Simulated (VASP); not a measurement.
# ZnSe (I-4m2) in VASP: single point with r2SCAN

Aim: the single point of ZnSe with r2SCAN.

Program: VASP 6.6.1. These are calculated values, not measurements. Logs are shortened: lines on timing, memory, paths and dates and some standing lists are left out, and cuts for length are marked.

### 1 The cell of the first run

The structure is tetragonal, space group I-4m2 (No. 119). Conventional cell: a = 3.967 Å, b = 3.967 Å, c = 5.731 Å, α = 90.00°, β = 90.00°, γ = 90.00°. Within 3.2 Å of Zn (site symmetry -4m2) lie 4 Se at 2.45 Å. Se (site symmetry -4m2) has 4 Zn at 2.45 Å within 3.2 Å.

### 2 Single point, r2SCAN (strained cell)

File POSCAR:

```
ZnSe
1.0
    0.0000000000      2.8048954517      2.8656977422
    2.8048954517      0.0000000000      2.8656977422
    2.8048954517      2.8048954517      0.0000000000
Zn Se
1 1
Direct
    0.0000000000      0.0000000000      0.0000000000
    0.2500000000      0.2500000000      0.2500000000
```

File INCAR.step1:

```
  ALGO = Normal
  EDIFF = 1E-5
  ENCUT = 550
  GGA = PE
  GGA_COMPAT = F
  ISMEAR = 0
  LASPH = T
  LCHARG = F
  LREAL = F
  LWAVE = T
  NBANDS = 16
  NELM = 120
  PREC = Accurate
  SIGMA = 0.02
```

File INCAR.step2:

```
  ALGO = Normal
  EDIFF = 1E-6
  ENCUT = 550
  GGA_COMPAT = F
  ISIF = 2
  ISMEAR = 0
  ISTART = 1
  LASPH = T
  LCHARG = T
  LELF = T
  LMIXTAU = T
  LREAL = F
  LVHAR = T
  LWAVE = F
  METAGGA = R2SCAN
  NBANDS = 16
  NELM = 120
  PREC = Accurate
  SIGMA = 0.02
```

File KPOINTS:

```
k-points
0
Gamma
  8 8 8
```

Potentials or basis: VASP PAW PBE potentials, release 64 (Zn, Se).

The run is started by

```sh
cat potpaw_PBE.64/Zn/POTCAR potpaw_PBE.64/Se/POTCAR > POTCAR
cp INCAR.step1 INCAR
mpirun -np 1 vasp_std > vasp.out
cp INCAR.step2 INCAR
mpirun -np 1 vasp_std > vasp.out
```

OUTCAR:

```text
EDIFF = 1E-6
   ENCUT = 550
   ISIF = 2
   ISMEAR = 0
   ISTART = 1
   LASPH = T
   LREAL = F
   METAGGA = R2SCAN
   NELM = 120
   PREC = Accurate

 ion  position               nearest neighbor table
   1  0.000  0.000  0.000-   2 2.45   2 2.45   2 2.45   2 2.45
   2  0.250  0.250  0.250-   1 2.45   1 2.45   1 2.45   1 2.45

  LATTYP: Found a body centered tetragonal cell.
 ALAT       =     3.9667211888
 C/A-ratio  =     1.4448697581

  Lattice vectors:

 A1 = (  -2.8048954517,   0.0000000000,   2.8656977422)
 A2 = (   2.8048954517,   0.0000000000,   2.8656977422)
 A3 = (   0.0000000000,   2.8048954517,  -2.8656977422)

Analysis of symmetry for initial positions (statically):
=====================================================================
 Subroutine PRICEL returns:
 Original cell was already a primitive cell.

 Routine SETGRP: Setting up the symmetry group for a
 body centered tetragonal supercell.

 Subroutine GETGRP returns: Found  8 space group operations
 (whereof  8 operations were pure point group operations)
 out of a pool of 16 trial point group operations.

The static configuration has the point symmetry D_2d.

Analysis of symmetry for dynamics (positions and initial velocities):
=====================================================================
 Subroutine PRICEL returns:
 Original cell was already a primitive cell.

 Routine SETGRP: Setting up the symmetry group for a
 body centered tetragonal supercell.

 Subroutine GETGRP returns: Found  8 space group operations
 (whereof  8 operations were pure point group operations)
 out of a pool of 16 trial point group operations.

The dynamic configuration has the point symmetry D_2d.

 Subroutine INISYM returns: Found  8 space group operations
 (whereof  8 operations are pure point group operations),
 and found     1 'primitive' translations

----------------------------------------------------------------------------------------

                                     Primitive cell

  volume of cell :      45.0914

  direct lattice vectors                    reciprocal lattice vectors
     0.000000000  2.804895452  2.865697742    -0.178259764  0.178259764  0.174477578
     2.804895452  0.000000000  2.865697742     0.178259764 -0.178259764  0.174477578
     2.804895452  2.804895452  0.000000000     0.178259764  0.178259764 -0.174477578

  length of vectors
     4.009945392  4.009945392  3.966721189     0.306586875  0.306586875  0.306586875

[... 79 lines left out ...]
   NELM   =    120;   NELMIN=  2; NELMDL=  0     # of ELM steps
   EDIFF  = 0.1E-05   stopping-criterion for ELM
   LREAL  =      F    real-space projection
   EDIFFG = 0.1E-04   stopping-criterion for IOM
   NSW    =      0    number of steps for IOM
   IBRION =     -1    ionic relax: 0-MD 1-quasi-New 2-CG
   NFREE  =      0    steps in history (QN), initial steepest desc. (CG)
   ISIF   =      2    stress and relaxation
   ISYM   =      2    0-nonsym 1-usesym 2-fastsym
   POTIM  = 0.5000    time-step for ionic-motion
   TEBEG  =    0.0;   TEEND  =   0.0 temperature during run
   PSTRESS=    0.0 pullay stress
   NELECT =      18.0000    total number of electrons
   NUPDOWN=      -1.0000    fix difference up-down
   EMIN   =  10.00;   EMAX   =-10.00  energy-range for DOS
   EFERMI =   0.00;   METHOD = LEGACY
   ISMEAR =     0;   SIGMA  =   0.02  broadening in eV -4-tet -1-fermi 0-gaus
   EFERMI_NEDOS =   21; number of points for ismear=-14 and -15
   IALGO  =     38    algorithm
   IMIX   =      4    mixing-type and parameters
     AMIX     =   0.40;   BMIX     =  1.00
     AMIX_MAG =   1.60;   BMIX_MAG =  1.00
  volume/ion in A,a.u.               =      22.55       152.15
  Fermi-wavevector in a.u.,A,eV,Ry     =   1.205409  2.277893 19.769412  1.453011
  Thomas-Fermi vector in A             =   2.341106
   LORBIT       =      0    0 simple, 1 ext, 2 COOP (PROOUT), +10 PAW based schemes
   METAGGA = R2SCAN    functional components
   LHFCALC =     F    Hartree Fock is set to
   AEXX    =    0.0000 exact exchange contribution
   IVDW    =     0    specifies the selected vdW correction
   LEPSILON=     F    determine dielectric tensor
   LRPA    =     F    only Hartree local field effects (RPA)
 non-spin polarized calculation
 Gauss-broadening in eV      SIGMA  =   0.02
  energy-cutoff  :      550.00
  volume of cell :       45.09
 maximum number of plane-waves:      1335
   NGX = 15   NGY = 15   NGZ = 15

 number of electron      18.0000000 magnetization

 Free energy of the ion-electron system (eV)
  ---------------------------------------------------
  ext. energy  EPLUGINS =         0.00000000
  ---------------------------------------------------
  free energy    TOTEN  =       -24.90645376 eV

  energy without entropy =      -24.90645376  energy(sigma->0) =      -24.90645376

 E-fermi :   1.5265     XC(G=0):  -9.9657

 val. band max:        1.4068336513   @ k =   0.0000   0.0000   0.0000
 cond. band min:       3.2844356686   @ k =   0.0000   0.0000   0.0000
 fundamental gap:      1.8776020172
 Fermi energy:         1.5265028974

 k-point     1 :       0.0000    0.0000    0.0000
  band No.  band energies     occupation
      1     -12.3961      2.00000
      2      -5.3549      2.00000
      3      -5.3450      2.00000
      4      -5.3449      2.00000
      5      -4.9341      2.00000
      6      -4.9310      2.00000
[... 433 lines left out ...]
      3      -5.2421      2.00000
      4      -5.1552      2.00000
      5      -4.9303      2.00000
      6      -4.9093      2.00000
[... 8 lines left out ...]
     15      13.8148      0.00000
     16      14.4005      0.00000

 [... further k-points ...]

------------------------ aborting loop because EDIFF is reached ----------------------------------------

  FORCE on cell =-STRESS in cart. coord.  units (eV):
  Direction    XX          YY          ZZ          XY          YZ          ZX
  --------------------------------------------------------------------------------------
  -------------------------------------------------------------------------------------
  Total        0.2439005      0.2439005      0.0107421      0.0000000      0.0000000      0.0000000
  in kB        8.6662168      8.6662168      0.3816852      0.0000000      0.0000000      0.0000000
  external PRESSURE =       5.9047062 kB  Pullay stress =       0.0000000 kB

 VOLUME and BASIS-vectors are now :
 -----------------------------------------------------------------------------
  energy-cutoff  :      550.00
  volume of cell :       45.09
      direct lattice vectors                 reciprocal lattice vectors
     0.000000000  2.804895452  2.865697742    -0.178259764  0.178259764  0.174477578
     2.804895452  0.000000000  2.865697742     0.178259764 -0.178259764  0.174477578
     2.804895452  2.804895452  0.000000000     0.178259764  0.178259764 -0.174477578

 POSITION                                       TOTAL-FORCE (eV/Angst)
 -----------------------------------------------------------------------------------
      0.00000      0.00000      0.00000        -0.000000     -0.000000     -0.000000
      1.40245      1.40245      1.43285         0.000000      0.000000      0.000000
 -----------------------------------------------------------------------------------
    total drift:                               -0.000911     -0.000911     -0.001416

  FREE ENERGIE OF THE ION-ELECTRON SYSTEM (eV)
  ---------------------------------------------------
  free  energy   TOTEN  =       -24.9064537619 eV

  energy  without entropy=      -24.9064537619  energy(sigma->0) =      -24.90645376
```

OUTCAR.step1:

```text
EDIFF = 1E-5
   ENCUT = 550
   GGA = PE
   ISMEAR = 0
   LASPH = T
[... 677 lines left out ...]
 -----------------------------------------------------------------------------------
      0.00000      0.00000      0.00000         0.000000      0.000000      0.000000
      1.40245      1.40245      1.43285        -0.000000     -0.000000     -0.000000
 -----------------------------------------------------------------------------------
    total drift:                               -0.000004     -0.000004     -0.000009

  FREE ENERGIE OF THE ION-ELECTRON SYSTEM (eV)
  ---------------------------------------------------
  free  energy   TOTEN  =        -6.0114889138 eV

  energy  without entropy=       -6.0114889138  energy(sigma->0) =       -6.01148891
```

Run time: 3.7 min. Hardware: 1 thread of Intel Xeon 8481C, shared host; peak memory 0.21 GiB.

Results:

```
Free energy            : -24.9065 eV
Pressure               : 0.6 GPa
Band gap on the k mesh : 1.88 eV
```

Levels at points of the mesh, in eV from the valence-band top:
| k point | band 5 | band 6 | band 7 | band 8 | band 9 | band 10 | band 11 | band 12 | band 13 | band 14 |
| --- | --- | --- | --- | --- | --- | --- | --- | --- | --- | --- |
| (0.00, 0.00, 0.00) | -6.34 | -6.34 | -0.09 | 0.00 | 0.00 | 1.88 | 6.28 | 6.28 | 6.30 | 10.60 |
| (0.50, 0.00, 0.00) | -6.32 | -6.18 | -5.39 | -0.99 | -0.86 | 3.04 | 6.76 | 6.92 | 9.08 | 11.72 |
| (0.50, 0.50, 0.00) | -6.29 | -6.17 | -4.95 | -2.21 | -2.21 | 3.36 | 3.99 | 11.41 | 12.12 | 12.12 |
| (0.50, 0.00, 0.50) | -6.29 | -6.15 | -4.82 | -2.35 | -2.31 | 3.25 | 3.77 | 11.62 | 11.96 | 12.20 |

Caveat: the cell differs from its parent crystal (strained cell); the PAW data sets were made with another functional, which shifts forces and pressure a little.
